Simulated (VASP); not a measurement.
BaScSb3:

```xyz
10
Lattice="7.2564 0.0000 0.0000 -3.6282 6.2843 0.0000 0.0000 0.0000 6.2275" Properties=species:S:1:pos:R:3 pbc="T T T"
Sc    0.0000    0.0000    0.0000
Sc    0.0000    0.0000    3.1137
Sb    0.0000    2.0801    1.5569
Sb    5.4550    1.0400    4.6706
Sb    1.8268    5.2442    1.5569
Sb    3.6282    4.2042    4.6706
Sb   -1.8268    5.2442    1.5569
Sb    1.8014    1.0400    4.6706
Ba   -0.0004    4.1897    4.6706
Ba    3.6279    2.0945    1.5569
```

Base run:

| Quantity | Value |
| --- | --- |
| Program | VASP 6.6.1 |
| Functional | LDA |
| Potentials or basis | VASP PAW LDA potentials, release 64 (Sc_sv, Sb, Ba_sv) |
| Cutoff | 500 eV |
| k mesh | 3 × 3 × 3 |
| Occupations | fermi-dirac, width 0.1 eV |
| Spin | no spin polarisation |

Its results: band gap on the k mesh zero (bands 36 and 37 overlap by 1.22 eV); pressure 7.1 GPa; largest force 3.167 eV/Å.

Task: The run is repeated on the same cell with these changes: functional from LDA to PBE; potentials or basis from VASP PAW LDA potentials, release 64 (Sc_sv, Sb, Ba_sv) to VASP PAW PBE potentials, release 64 (Sc_sv, Sb, Ba_sv). What comes out?

Result: Band gap on the k mesh zero (bands 36 and 37 overlap by 1.24 eV); pressure 11.7 GPa; largest force 3.590 eV/Å.

Caveats: the cell stands under pressure; spin-orbit coupling is left out, which moves the levels of the heavy elements; forces of over 1 eV/Å act on the atoms, so gaps and moduli don't describe the material at rest.

Wall times with 10 atoms in the input: LDA single point, 2 min; PBE single point, 2.1 min. They ran on one MPI rank of Intel Xeon (Emerald Rapids). Launch command: `mpirun -np 1 vasp_std > vasp.out`. This isn't a like-for-like benchmark. The hosts were shared with other jobs.
